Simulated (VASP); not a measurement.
# AlB3P4 (P-43m) in VASP: a series of runs

AlB3P4 is run at these levels: PBE; tasks: single point.

All numbers are computed with VASP 6.6.1; they aren't measurements. Logs are shortened: lines on timing, memory, paths and dates and some standing lists are left out, and cuts for length are marked.

## 1. The cell of the first run

The structure is cubic, space group P-43m (No. 215). The conventional cell has a = 4.815 Å, b = 4.815 Å, c = 4.815 Å, α = 90.00°, β = 90.00°, γ = 90.00°. Within 3.0 Å of Al (site symmetry -43m) lie 4 P at 2.24 Å. B (site symmetry -42m) has 4 P at 2.04 Å within 2.7 Å. P (site symmetry 3m) has 3 B at 2.04 Å and 1 Al at 2.24 Å within 2.7 Å.

## 2. Single point, PBE

File INCAR:

```
SYSTEM = AlB3P4
ALGO = Normal
EDIFF = 1E-6
ENCUT = 500
GGA = PE
GGA_COMPAT = .False.
ISIF = 2
ISMEAR = 0
LASPH = .True.
LCHARG = .False.
LREAL = .False.
LWAVE = .False.
NBANDS = 26
NELM = 120
PREC = Accurate
SIGMA = 0.02
```

File KPOINTS:

```
k-points
0
Gamma
  6 6 6
  0 0 0
```

File POSCAR:

```
AlB3P4
1.0
    4.8151740349      0.0000000000      0.0000000000
    0.0000000000      4.8151740349      0.0000000000
    0.0000000000      0.0000000000      4.8151740349
Al B P
1 3 4
Direct
    0.5000000000      0.5000000000      0.5000000000
    0.0000000000      0.0000000000      0.5000000000
    0.0000000000      0.5000000000      0.0000000000
    0.5000000000      0.0000000000      0.0000000000
    0.2315780700      0.2315780700      0.2315780700
    0.2315780700      0.7684219300      0.7684219300
    0.7684219300      0.2315780700      0.7684219300
    0.7684219300      0.7684219300      0.2315780700
```

Potentials or basis: VASP PAW PBE potentials, release 64 (Al, B, P).

The run is started by

```bash
$ cat potpaw_PBE.64/Al/POTCAR potpaw_PBE.64/B/POTCAR potpaw_PBE.64/P/POTCAR > POTCAR
$ mpirun -np 1 vasp_std > vasp.out
```

OUTCAR:

```text
SYSTEM = AlB3P4
   EDIFF = 1E-6
   ENCUT = 500
   GGA = PE
   ISIF = 2
   ISMEAR = 0
   LASPH = .True.
   LREAL = .False.
   NELM = 120
   PREC = Accurate

 ion  position               nearest neighbor table
   1  0.500  0.500  0.500-   5 2.24   6 2.24   7 2.24   8 2.24
   2  0.000  0.000  0.500-   5 2.04   6 2.04   7 2.04   8 2.04
   3  0.000  0.500  0.000-   5 2.04   6 2.04   7 2.04   8 2.04
   4  0.500  0.000  0.000-   5 2.04   6 2.04   7 2.04   8 2.04
   5  0.232  0.232  0.232-   2 2.04   3 2.04   4 2.04   1 2.24
   6  0.232  0.768  0.768-   2 2.04   3 2.04   4 2.04   1 2.24
   7  0.768  0.232  0.768-   2 2.04   3 2.04   4 2.04   1 2.24
   8  0.768  0.768  0.232-   2 2.04   3 2.04   4 2.04   1 2.24

  LATTYP: Found a simple cubic cell.
 ALAT       =     4.8151740349

  Lattice vectors:

 A1 = (   4.8151740349,   0.0000000000,   0.0000000000)
 A2 = (   0.0000000000,   4.8151740349,   0.0000000000)
 A3 = (   0.0000000000,   0.0000000000,   4.8151740349)

Analysis of symmetry for initial positions (statically):
=====================================================================
 Subroutine PRICEL returns:
 Original cell was already a primitive cell.

 Routine SETGRP: Setting up the symmetry group for a
 simple cubic supercell.

 Subroutine GETGRP returns: Found 24 space group operations
 (whereof 24 operations were pure point group operations)
 out of a pool of 48 trial point group operations.

The static configuration has the point symmetry T_d .

Analysis of symmetry for dynamics (positions and initial velocities):
=====================================================================
 Subroutine PRICEL returns:
 Original cell was already a primitive cell.

 Routine SETGRP: Setting up the symmetry group for a
 simple cubic supercell.

 Subroutine GETGRP returns: Found 24 space group operations
 (whereof 24 operations were pure point group operations)
 out of a pool of 48 trial point group operations.

The dynamic configuration has the point symmetry T_d .

 Subroutine INISYM returns: Found 24 space group operations
 (whereof 24 operations are pure point group operations),
 and found     1 'primitive' translations

----------------------------------------------------------------------------------------

                                     Primitive cell

  volume of cell :     111.6441

  direct lattice vectors                    reciprocal lattice vectors
     4.815174035  0.000000000  0.000000000     0.207676813  0.000000000  0.000000000
     0.000000000  4.815174035  0.000000000     0.000000000  0.207676813  0.000000000
     0.000000000  0.000000000  4.815174035     0.000000000  0.000000000  0.207676813

  length of vectors
     4.815174035  4.815174035  4.815174035     0.207676813  0.207676813  0.207676813

  position of ions in fractional coordinates (direct lattice)
     0.500000000  0.500000000  0.500000000
     0.000000000  0.000000000  0.500000000
     0.000000000  0.500000000  0.000000000
     0.500000000  0.000000000  0.000000000
     0.231578070  0.231578070  0.231578070
     0.231578070  0.768421930  0.768421930
     0.768421930  0.231578070  0.768421930
     0.768421930  0.768421930  0.231578070

  ion indices of the primitive-cell ions
   primitive index   ion index
                 1           1
                 2           2
                 3           3
                 4           4
                 5           5
                 6           6
                 7           7
                 8           8

----------------------------------------------------------------------------------------

 KPOINTS: k-points

Automatic generation of k-mesh.
 Grid dimensions read from file:
 generate k-points for:    6    6    6

 Generating k-lattice:

  Cartesian coordinates                     Fractional coordinates (reciprocal lattice)
     0.034612802  0.000000000  0.000000000     0.166666667  0.000000000  0.000000000
     0.000000000  0.034612802  0.000000000     0.000000000  0.166666667  0.000000000
     0.000000000  0.000000000  0.034612802     0.000000000  0.000000000  0.166666667

  Length of vectors
     0.034612802  0.034612802  0.034612802

  Shift w.r.t. Gamma in fractional coordinates (k-lattice)
     0.000000000  0.000000000  0.000000000

 Subroutine IBZKPT returns following result:
 ===========================================

 Found     20 irreducible k-points:

 Following reciprocal coordinates:
            Coordinates               Weight
  0.000000  0.000000  0.000000      1.000000
  0.166667  0.000000  0.000000      6.000000
  0.333333  0.000000  0.000000      6.000000
  0.500000  0.000000  0.000000      3.000000
  0.166667  0.166667  0.000000     12.000000
  0.333333  0.166667  0.000000     24.000000
[... 12 lines left out ...]
  0.500000  0.500000  0.333333      6.000000
  0.500000  0.500000  0.500000      1.000000
   k-points           NKPTS =     20   k-points in BZ     NKDIM =     20   number of bands    NBANDS=     26
   number of dos      NEDOS =    301   number of ions     NIONS =      8
   total plane-waves  NPLWV =  46656
   dimension x,y,z NGX =    36 NGY =   36 NGZ =   36
   dimension x,y,z NGXF=    72 NGYF=   72 NGZF=   72
   ions per type =               1   3   4
   NGX,Y,Z   is equivalent  to a cutoff of  12.43, 12.43, 12.43 a.u.
   NGXF,Y,Z  is equivalent  to a cutoff of  24.86, 24.86, 24.86 a.u.
 SYSTEM =  AlB3P4
   PREC   = accura    normal or accurate (medium, high low for compatibility)
   ISTART =      0    job   : 0-new  1-cont  2-samecut
   ICHARG =      2    charge: 1-file 2-atom 10-const
   ISPIN  =      1    spin polarized calculation?
   LNONCOLLINEAR =      F non collinear calculations
   LSORBIT =      F    spin-orbit coupling
   LASPH  =      T    aspherical Exc in radial PAW
   ENCUT  =  500.0 eV  36.75 Ry    6.06 a.u.   8.78  8.78  8.78*2*pi/ulx,y,z
   NELM   =    120;   NELMIN=  2; NELMDL= -5     # of ELM steps
   EDIFF  = 0.1E-05   stopping-criterion for ELM
   LREAL  =      F    real-space projection
   EDIFFG = 0.1E-04   stopping-criterion for IOM
   NSW    =      0    number of steps for IOM
   IBRION =     -1    ionic relax: 0-MD 1-quasi-New 2-CG
   NFREE  =      0    steps in history (QN), initial steepest desc. (CG)
   ISIF   =      2    stress and relaxation
   ISYM   =      2    0-nonsym 1-usesym 2-fastsym
   POTIM  = 0.5000    time-step for ionic-motion
   TEBEG  =    0.0;   TEEND  =   0.0 temperature during run
   PSTRESS=    0.0 pullay stress
   NELECT =      32.0000    total number of electrons
   NUPDOWN=      -1.0000    fix difference up-down
   EMIN   =  10.00;   EMAX   =-10.00  energy-range for DOS
   EFERMI =   0.00;   METHOD = LEGACY
   ISMEAR =     0;   SIGMA  =   0.02  broadening in eV -4-tet -1-fermi 0-gaus
   EFERMI_NEDOS =   21; number of points for ismear=-14 and -15
   IALGO  =     38    algorithm
   IMIX   =      4    mixing-type and parameters
     AMIX     =   0.40;   BMIX     =  1.00
     AMIX_MAG =   1.60;   BMIX_MAG =  1.00
  volume/ion in A,a.u.               =      13.96        94.18
  Fermi-wavevector in a.u.,A,eV,Ry     =   1.079393  2.039757 15.851995  1.165089
  Thomas-Fermi vector in A             =   2.215357
   LORBIT       =      0    0 simple, 1 ext, 2 COOP (PROOUT), +10 PAW based schemes
   GGA     = PE    functional components
   LHFCALC =     F    Hartree Fock is set to
   AEXX    =    0.0000 exact exchange contribution
   IVDW    =     0    specifies the selected vdW correction
   LEPSILON=     F    determine dielectric tensor
   LRPA    =     F    only Hartree local field effects (RPA)
 non-spin polarized calculation
 Gauss-broadening in eV      SIGMA  =   0.02
  energy-cutoff  :      500.00
  volume of cell :      111.64
 maximum number of plane-waves:      2897
 NGX is ok and might be reduce to    36

 number of electron      32.0000002 magnetization

 Free energy of the ion-electron system (eV)
  ---------------------------------------------------
  ext. energy  EPLUGINS =         0.00000000
  ---------------------------------------------------
  free energy    TOTEN  =       -47.10654928 eV

  energy without entropy =      -47.10654928  energy(sigma->0) =      -47.10654928

 E-fermi :   6.7795     XC(G=0): -10.3158

 val. band max:        6.6774173679   @ k =   0.0000   0.0000   0.0000
 cond. band min:       7.6329558952   @ k =   0.0000   0.0000   0.0000
 fundamental gap:      0.9555385273
 Fermi energy:         6.7794953428

 k-point     1 :       0.0000    0.0000    0.0000
  band No.  band energies     occupation
      1      -7.8173      2.00000
      2      -3.7495      2.00000
      3      -3.7495      2.00000
      4      -3.7495      2.00000
      5      -1.7616      2.00000
      6      -1.7616      2.00000
[... 18 lines left out ...]
     25      10.0269      0.00000
     26      12.3451      0.00000

 k-point     2 :       0.1667    0.0000    0.0000
  band No.  band energies     occupation
      1      -7.6774      2.00000
      2      -4.4386      2.00000
      3      -3.7098      2.00000
      4      -3.7098      2.00000
      5      -1.6948      2.00000
      6      -1.1713      2.00000
[... 18 lines left out ...]
     25      10.6621      0.00000
     26      12.8702      0.00000

 k-point     3 :       0.3333    0.0000    0.0000
  band No.  band energies     occupation
      1      -7.2735      2.00000
      2      -5.4901      2.00000
      3      -3.6261      2.00000
      4      -3.6261      2.00000
      5      -1.5439      2.00000
      6      -0.4954      2.00000
[... 456 lines left out ...]
 k-point    19 :       0.5000    0.5000    0.3333
  band No.  band energies     occupation
      1      -5.4695      2.00000
      2      -5.2184      2.00000
      3      -5.2184      2.00000
      4      -4.7323      2.00000
      5      -1.4375      2.00000
      6      -1.2488      2.00000
[... 18 lines left out ...]
     25      11.3546      0.00000
     26      11.5031      0.00000

 k-point    20 :       0.5000    0.5000    0.5000
  band No.  band energies     occupation
      1      -5.1317      2.00000
      2      -5.1317      2.00000
      3      -5.1317      2.00000
      4      -4.9754      2.00000
      5      -1.5721      2.00000
      6      -1.5721      2.00000
[... 18 lines left out ...]
     25      11.0960      0.00000
     26      11.1942      0.00000

------------------------ aborting loop because EDIFF is reached ----------------------------------------

  FORCE on cell =-STRESS in cart. coord.  units (eV):
  Direction    XX          YY          ZZ          XY          YZ          ZX
  --------------------------------------------------------------------------------------
  -------------------------------------------------------------------------------------
  Total       -0.1022023     -0.1022023     -0.1022023     -0.0000000     -0.0000000      0.0000000
  in kB       -1.4666802     -1.4666802     -1.4666802     -0.0000000     -0.0000000      0.0000000
  external PRESSURE =      -1.4666802 kB  Pullay stress =       0.0000000 kB

 VOLUME and BASIS-vectors are now :
 -----------------------------------------------------------------------------
  energy-cutoff  :      500.00
  volume of cell :      111.64
      direct lattice vectors                 reciprocal lattice vectors
     4.815174035  0.000000000  0.000000000     0.207676813  0.000000000  0.000000000
     0.000000000  4.815174035  0.000000000     0.000000000  0.207676813  0.000000000
     0.000000000  0.000000000  4.815174035     0.000000000  0.000000000  0.207676813

 POSITION                                       TOTAL-FORCE (eV/Angst)
 -----------------------------------------------------------------------------------
      2.40759      2.40759      2.40759        -0.000000     -0.000000     -0.000000
      0.00000      0.00000      2.40759        -0.000000     -0.000000      0.000000
      0.00000      2.40759      0.00000        -0.000000     -0.000000     -0.000000
      2.40759      0.00000      0.00000        -0.000000     -0.000000      0.000000
      1.11509      1.11509      1.11509        -0.000673     -0.000673     -0.000673
      1.11509      3.70009      3.70009        -0.000673      0.000673      0.000673
      3.70009      1.11509      3.70009         0.000673     -0.000673      0.000673
      3.70009      3.70009      1.11509         0.000673      0.000673     -0.000673
 -----------------------------------------------------------------------------------
    total drift:                                0.000000      0.000000      0.000000

  FREE ENERGIE OF THE ION-ELECTRON SYSTEM (eV)
  ---------------------------------------------------
  free  energy   TOTEN  =       -47.1065492843 eV

  energy  without entropy=      -47.1065492843  energy(sigma->0) =      -47.10654928
```

Run time: 42 s. Hardware: 1 thread of Intel Xeon 8481C, shared host; peak memory 0.22 GiB.

Results:

| Item | Value |
| --- | --- |
| Free energy | -47.1065 eV |
| Pressure | -0.1 GPa |
| Band gap on the k mesh | 0.96 eV |

## 3. Single point, PBE

This run uses another cell than the first one, of 13.99 Å³/atom.

INCAR: that of step 2 with these lines changed.

```diff
@@ -15,2 +15,2 @@
 PREC = Accurate
-SIGMA = 0.02
+SIGMA = 0.1
```

File KPOINTS:

```
k-points
0
Gamma
  4 4 4
  0 0 0
```

File POSCAR:

```
AlB3P4
1.0
    4.8189776759      0.0000000000      0.0000000000
    0.0000000000      4.8189776759      0.0000000000
    0.0000000000      0.0000000000      4.8189776759
Al B P
1 3 4
Direct
    0.5000000000      0.5000000000      0.5000000000
    0.0000000000      0.0000000000      0.5000000000
    0.0000000000      0.5000000000      0.0000000000
    0.5000000000      0.0000000000      0.0000000000
    0.2316679897      0.2316679897      0.2316679897
    0.2316679897      0.7683320103      0.7683320103
    0.7683320103      0.2316679897      0.7683320103
    0.7683320103      0.7683320103      0.2316679897
```

Potentials or basis: VASP PAW PBE potentials, release 64 (Al, B, P).

The run is started by

```bash
$ cat potpaw_PBE.64/Al/POTCAR potpaw_PBE.64/B/POTCAR potpaw_PBE.64/P/POTCAR > POTCAR
$ mpirun -np 1 vasp_std > vasp.out
```

It took 24 s on 1 thread of Intel Xeon 8481C, shared host; peak memory 0.21 GiB.

The run converged. Its results:

```yaml
Free_energy: -47.0938 eV
Pressure: -0.4 GPa
Largest_force: 0.011 eV/Å
Band_gap_on_the_k_mesh: 0.96 eV
```

Forces in eV/Å, atoms in the order of the input:
```
Al   0.000  0.000  0.000
B    0.000  0.000  0.000
B    0.000  0.000  0.000
B    0.000  0.000  0.000
P   -0.007 -0.007 -0.007
P   -0.007  0.007  0.007
P    0.007 -0.007  0.007
P    0.007  0.007 -0.007
```

Levels at points of the mesh, in eV from the valence-band top:
| k point | band 12 | band 13 | band 14 | band 15 | band 16 | band 17 | band 18 | band 19 | band 20 | band 21 |
| --- | --- | --- | --- | --- | --- | --- | --- | --- | --- | --- |
| (0.00, 0.00, 0.00) | -3.77 | -3.77 | 0.00 | 0.00 | 0.00 | 0.96 | 1.13 | 1.13 | 1.13 | 1.36 |
| (0.50, 0.00, 0.00) | -3.33 | -3.12 | -3.12 | -1.69 | -1.69 | 1.44 | 1.73 | 3.43 | 4.47 | 4.96 |
| (0.50, 0.50, 0.00) | -4.12 | -2.83 | -2.05 | -1.23 | -1.23 | 2.94 | 2.94 | 3.29 | 3.73 | 5.25 |
| (0.50, 0.50, 0.50) | -1.94 | -1.94 | -0.89 | -0.89 | -0.89 | 2.22 | 2.22 | 2.22 | 3.96 | 3.96 |
